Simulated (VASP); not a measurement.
# SiC (P6_3mc) in VASP: a series of runs

The runs below take SiC through single point, relaxation of cell and atoms, with LDA.

Everything below comes from runs of VASP 6.6.1. Logs are shortened: lines on timing, memory, paths and dates and some standing lists are left out, and cuts for length are marked.

## (1) The cell of the first run

Symmetry: P6_3mc, No. 186, hexagonal system. Conventional cell: a = 3.057 Å, b = 3.057 Å, c = 5.015 Å, α = 90.00°, β = 90.00°, γ = 120.00°. Si (site symmetry 3m) has 4 C at 1.87 to 1.89 Å within 2.5 Å. Within 2.5 Å of C (site symmetry 3m) lie 4 Si at 1.87 to 1.89 Å.

## (2) Single point, LDA

INCAR

```
PREC = Accurate
ENCUT = 600
EDIFF = 1E-6
ISMEAR = 0
SIGMA = 0.01
LREAL = F
LASPH = T
NELM = 120
ALGO = Normal
ISIF = 2
LWAVE = F
LCHARG = F
NBANDS = 16
GGA_COMPAT = F
```

KPOINTS

```
regular mesh
0
Gamma
  6 6 4
```

POSCAR

```
SiC
1.0
    3.0568955367      0.0000000000      0.0000000000
   -1.5284477683      2.6473491915      0.0000000000
    0.0000000000      0.0000000000      5.0148187174
Si C
2 2
Direct
    0.3333333333      0.6666666667      0.0045346365
    0.6666666667      0.3333333333      0.5045346365
    0.3333333333      0.6666666667      0.3804653635
    0.6666666667      0.3333333333      0.8804653635
```

Potentials or basis: VASP PAW LDA potentials, release 64 (Si, C).

On the command line:

```sh
$ cat potpaw_LDA.64/Si/POTCAR potpaw_LDA.64/C/POTCAR > POTCAR
$ mpirun -np 1 vasp_std > vasp.out
```

OUTCAR:

```text
PREC = Accurate
   ENCUT = 600
   EDIFF = 1E-6
   ISMEAR = 0
   LREAL = F
   LASPH = T
   NELM = 120
   ISIF = 2

 ion  position               nearest neighbor table
   1  0.333  0.667  0.005-   4 1.87   4 1.87   4 1.87   3 1.89   2 3.07   2 3.07   2 3.07   2 3.07
                             2 3.07   2 3.07
   2  0.667  0.333  0.505-   3 1.87   3 1.87   3 1.87   4 1.89   1 3.07   1 3.07   1 3.07   1 3.07
                             1 3.07   1 3.07
   3  0.333  0.667  0.380-   2 1.87   2 1.87   2 1.87   1 1.89
   4  0.667  0.333  0.880-   1 1.87   1 1.87   1 1.87   2 1.89

  LATTYP: Found a hexagonal cell.
 ALAT       =     3.0568955367
 C/A-ratio  =     1.6404939774

  Lattice vectors:

 A1 = (   3.0568955367,   0.0000000000,   0.0000000000)
 A2 = (  -1.5284477683,   2.6473491915,   0.0000000000)
 A3 = (   0.0000000000,   0.0000000000,   5.0148187174)

Analysis of symmetry for initial positions (statically):
=====================================================================
 Subroutine PRICEL returns:
 Original cell was already a primitive cell.

 Routine SETGRP: Setting up the symmetry group for a
 hexagonal supercell.

 Subroutine GETGRP returns: Found 12 space group operations
 (whereof  6 operations were pure point group operations)
 out of a pool of 24 trial point group operations.

The static configuration has the point symmetry C_3v.
 The point group associated with its full space group is C_6v.

Analysis of symmetry for dynamics (positions and initial velocities):
=====================================================================
 Subroutine PRICEL returns:
 Original cell was already a primitive cell.

 Routine SETGRP: Setting up the symmetry group for a
 hexagonal supercell.

 Subroutine GETGRP returns: Found 12 space group operations
 (whereof  6 operations were pure point group operations)
 out of a pool of 24 trial point group operations.

The dynamic configuration has the point symmetry C_3v.
 The point group associated with its full space group is C_6v.

 Subroutine INISYM returns: Found 12 space group operations
 (whereof  6 operations are pure point group operations),
 and found     1 'primitive' translations
[... 89 lines left out ...]
   ISPIN  =      1    spin polarized calculation?
   LNONCOLLINEAR =      F non collinear calculations
   LSORBIT =      F    spin-orbit coupling
   LASPH  =      T    aspherical Exc in radial PAW
   ENCUT  =  600.0 eV  44.10 Ry    6.64 a.u.   6.11  6.11 10.02*2*pi/ulx,y,z
   NELM   =    120;   NELMIN=  2; NELMDL= -5     # of ELM steps
   EDIFF  = 0.1E-05   stopping-criterion for ELM
   LREAL  =      F    real-space projection
   EDIFFG = 0.1E-04   stopping-criterion for IOM
   NSW    =      0    number of steps for IOM
   IBRION =     -1    ionic relax: 0-MD 1-quasi-New 2-CG
   NFREE  =      0    steps in history (QN), initial steepest desc. (CG)
   ISIF   =      2    stress and relaxation
   ISYM   =      2    0-nonsym 1-usesym 2-fastsym
   POTIM  = 0.5000    time-step for ionic-motion
   TEBEG  =    0.0;   TEEND  =   0.0 temperature during run
   PSTRESS=    0.0 pullay stress
   NELECT =      16.0000    total number of electrons
   NUPDOWN=      -1.0000    fix difference up-down
   EMIN   =  10.00;   EMAX   =-10.00  energy-range for DOS
   EFERMI =   0.00;   METHOD = LEGACY
   ISMEAR =     0;   SIGMA  =   0.01  broadening in eV -4-tet -1-fermi 0-gaus
   EFERMI_NEDOS =   21; number of points for ismear=-14 and -15
   IALGO  =     38    algorithm
   IMIX   =      4    mixing-type and parameters
     AMIX     =   0.40;   BMIX     =  1.00
     AMIX_MAG =   1.60;   BMIX_MAG =  1.00
  volume/ion in A,a.u.               =      10.15        68.47
  Fermi-wavevector in a.u.,A,eV,Ry     =   1.200418  2.268461 19.606039  1.441003
  Thomas-Fermi vector in A             =   2.336254
   LORBIT       =      0    0 simple, 1 ext, 2 COOP (PROOUT), +10 PAW based schemes
   GGA     = CA    functional components
   LHFCALC =     F    Hartree Fock is set to
   AEXX    =    0.0000 exact exchange contribution
   IVDW    =     0    specifies the selected vdW correction
   LEPSILON=     F    determine dielectric tensor
   LRPA    =     F    only Hartree local field effects (RPA)
 non-spin polarized calculation
 Gauss-broadening in eV      SIGMA  =   0.01
  energy-cutoff  :      600.00
  volume of cell :       40.58
 maximum number of plane-waves:      1372
   NGX = 13   NGY = 13   NGZ = 21

 number of electron      15.9999998 magnetization

 Free energy of the ion-electron system (eV)
  ---------------------------------------------------
  ext. energy  EPLUGINS =         0.00000000
  ---------------------------------------------------
  free energy    TOTEN  =       -33.26938418 eV

  energy without entropy =      -33.26938418  energy(sigma->0) =      -33.26938418

 E-fermi :   8.5290     XC(G=0): -11.6316

 val. band max:        8.4345899914   @ k =   0.0000   0.0000   0.0000
 cond. band min:      10.5526004918   @ k =   0.3333   0.3333   0.0000
 fundamental gap:      2.1180105004
 Fermi energy:         8.5290005130

 k-point     1 :       0.0000    0.0000    0.0000
  band No.  band energies     occupation
      1      -7.1976      2.00000
      2      -3.5051      2.00000
      3      -0.3907      2.00000
      4       7.1074      2.00000
      5       7.1074      2.00000
      6       8.3265      2.00000
[... 376 lines left out ...]
      3       0.6154      2.00000
      4       0.6154      2.00000
      5       2.6648      2.00000
      6       2.6648      2.00000
[... 8 lines left out ...]
     15      20.0540      0.00000
     16      20.0540      0.00000

------------------------ aborting loop because EDIFF is reached ----------------------------------------

  FORCE on cell =-STRESS in cart. coord.  units (eV):
  Direction    XX          YY          ZZ          XY          YZ          ZX
  --------------------------------------------------------------------------------------
  -------------------------------------------------------------------------------------
  Total        0.0524129      0.0524129      0.0554557      0.0000000      0.0000000     -0.0000000
  in kB        2.0691956      2.0691956      2.1893225      0.0000000      0.0000000     -0.0000000
  external PRESSURE =       2.1092379 kB  Pullay stress =       0.0000000 kB

 VOLUME and BASIS-vectors are now :
 -----------------------------------------------------------------------------
  energy-cutoff  :      600.00
  volume of cell :       40.58
      direct lattice vectors                 reciprocal lattice vectors
     3.056895537  0.000000000  0.000000000     0.327129268  0.188868171  0.000000000
    -1.528447768  2.647349192  0.000000000     0.000000000  0.377736342  0.000000000
     0.000000000  0.000000000  5.014818717     0.000000000  0.000000000  0.199409003

 POSITION                                       TOTAL-FORCE (eV/Angst)
 -----------------------------------------------------------------------------------
     -0.00000      1.76490      0.02274         0.000000     -0.000000     -0.000270
      1.52845      0.88245      2.53015        -0.000000      0.000000     -0.000270
     -0.00000      1.76490      1.90796        -0.000000      0.000000      0.000270
      1.52845      0.88245      4.41537         0.000000     -0.000000      0.000270
 -----------------------------------------------------------------------------------
    total drift:                               -0.000000      0.000000     -0.000104

  FREE ENERGIE OF THE ION-ELECTRON SYSTEM (eV)
  ---------------------------------------------------
  free  energy   TOTEN  =       -33.2693841830 eV

  energy  without entropy=      -33.2693841830  energy(sigma->0) =      -33.26938418
```

OSZICAR:

```text
N       E                     dE             d eps       ncg     rms          rms(c)
DAV:   1     0.240313169437E+02    0.24031E+02   -0.76776E+03   672   0.997E+02
DAV:   2    -0.348283901265E+02   -0.58860E+02   -0.54032E+02   944   0.167E+02
DAV:   3    -0.374600863322E+02   -0.26317E+01   -0.26198E+01   888   0.319E+01
DAV:   4    -0.374810180256E+02   -0.20932E-01   -0.20928E-01   824   0.354E+00
DAV:   5    -0.374812286382E+02   -0.21061E-03   -0.21061E-03   880   0.336E-01    0.131E+01
DAV:   6    -0.334298973352E+02    0.40513E+01   -0.71860E+00   856   0.165E+01    0.605E+00
DAV:   7    -0.333155512184E+02    0.11435E+00   -0.12152E+00   936   0.649E+00    0.247E+00
DAV:   8    -0.332751491145E+02    0.40402E-01   -0.63135E-02   768   0.152E+00    0.714E-01
DAV:   9    -0.332693134068E+02    0.58357E-02   -0.81328E-03   864   0.620E-01    0.111E-01
DAV:  10    -0.332693790510E+02   -0.65644E-04   -0.59000E-04   776   0.150E-01    0.613E-02
DAV:  11    -0.332693849628E+02   -0.59117E-05   -0.19108E-05   936   0.323E-02    0.172E-02
DAV:  12    -0.332693841830E+02    0.77973E-06   -0.52429E-06   824   0.140E-02
   1 F= -.33269384E+02 E0= -.33269384E+02  d E =-.152663E-42
```

stdout:

```text
POSCAR found type information on POSCAR SiC
 POSCAR found :  2 types and       4 ions
 scaLAPACK will be used
 LDA part: xc-table for (Slater(with rela. corr.)+CA(PZ))
 , standard interpolation
 POSCAR, INCAR and KPOINTS ok, starting setup
 FFT: planning ... GRIDC
 FFT: planning ... GRID_SOFT
 FFT: planning ... GRID
 WAVECAR not read
 entering main loop
```

It took 18 s on 1 thread of Intel Xeon 8259CL, shared host; peak memory 0.14 GiB.

Results:

```yaml
Free_energy: -33.2694 eV
Pressure: 0.2 GPa
Band_gap_on_the_k_mesh: 2.12 eV (least direct gap 3.90 eV)
```

A k mesh can miss the band edges. LDA gaps usually lie below the measured ones, often by a third to a half.

## (3) Relaxation of cell and atoms, LDA

This run uses another cell than the first one, of 10.34 Å³/atom.

INCAR

```
ALGO     = Normal         # electronic algorithm
EDIFF    = 1E-7           # SCF threshold, eV
EDIFFG   = -0.01          # ionic threshold
ENCUT    = 600            # plane-wave cutoff, eV
GGA_COMPAT= False        
IBRION   = 2              # ionic algorithm
ISIF     = 3              # what is computed and relaxed
ISMEAR   = 0              # smearing method
LASPH    = True           # aspherical terms in the spheres
LCHARG   = False          # write CHGCAR
LREAL    = False          # projectors in reciprocal space
LWAVE    = False          # write WAVECAR
NELM     = 120            # most SCF steps
NELMIN   = 4            
NSW      = 60             # ionic steps
PREC     = Accurate       # precision mode
SIGMA    = 0.01           # smearing width, eV
```

KPOINTS

```
k-points
0
Gamma
  6 6 4
```

POSCAR

```
SiC
1.0
    3.0760000000      0.0000000000      0.0000000000
   -1.5380000000      2.6638940000      0.0000000000
    0.0000000000      0.0000000000      5.0480000000
Si C
2 2
Direct
    0.3333333333      0.6666666667      0.0000000000
    0.6666666667      0.3333333333      0.5000000000
    0.3333333333      0.6666666667      0.3850000000
    0.6666666667      0.3333333333      0.8850000000
```

Potentials or basis: VASP PAW LDA potentials, release 64 (Si, C).

On the command line:

```sh
$ cat potpaw_LDA.64/Si/POTCAR potpaw_LDA.64/C/POTCAR > POTCAR
$ mpirun -np 1 vasp_std > vasp.out
```

It took 78 s on 1 thread of Intel Xeon 8259CL, shared host; peak memory 0.15 GiB.

It converged, with:

* Free energy: -33.2704 eV
* Relaxed volume: 10.16 Å³/atom
* Relaxed cell: a = 3.059 Å, b = 3.059 Å, c = 5.018 Å, α = 90.00°, β = 90.00°, γ = 120.00°
* Space group after relaxing (to 0.1 Å): P6_3mc (No. 186)
* Energy gained by relaxing: 11.0 meV/atom
* Ionic steps: 7
* Pressure after relaxing: -0.2 GPa
* Band gap on the k mesh: 2.12 eV (least direct gap 3.90 eV)

The path:
| step | energy change (eV) | largest force (eV/Å) | pressure (GPa) | volume (Å³) |
| --- | --- | --- | --- | --- |
| 1 | 0.0000 | 0.7268 | -3.74 | 41.36 |
| 2 | -0.0068 | 0.6653 | 4.26 | 39.93 |
| 3 | -0.0413 | 0.0781 | 0.19 | 40.58 |
| 4 | -0.0413 | 0.0626 | 0.28 | 40.57 |
| 5 | -0.0438 | 0.0129 | 0.16 | 40.59 |
| 6 | -0.0439 | 0.0025 | 0.18 | 40.59 |
| 7 | -0.0439 | 0.0020 | -0.15 | 40.65 |

Final structure:
```yaml
crystal:
  lattice:
    - [3.05851, 0.00000, 0.00000]
    - [-1.52925, 2.64874, 0.00000]
    - [0.00000, 0.00000, 5.01757]
  atoms:
    - { symbol: Si, position: [0.33333, 0.66667, 0.00452] }
    - { symbol: Si, position: [0.66667, 0.33333, 0.50452] }
    - { symbol: C, position: [0.33333, 0.66667, 0.38048] }
    - { symbol: C, position: [0.66667, 0.33333, 0.88048] }
```

Levels at points of the mesh, in eV from the valence-band top:
| k point | band 6 | band 7 | band 8 | band 9 | band 10 | band 11 |
| --- | --- | --- | --- | --- | --- | --- |
| (0.00, 0.00, 0.00) | -0.11 | 0.00 | 0.00 | 4.90 | 6.41 | 6.65 |
| (0.50, 0.00, 0.00) | -3.36 | -3.36 | -1.20 | 2.70 | 4.16 | 6.94 |
| (0.00, 0.00, 0.50) | -0.72 | -0.72 | -0.72 | 5.98 | 5.98 | 7.34 |
| (0.50, 0.00, 0.50) | -2.47 | -2.34 | -2.34 | 3.25 | 3.25 | 5.23 |
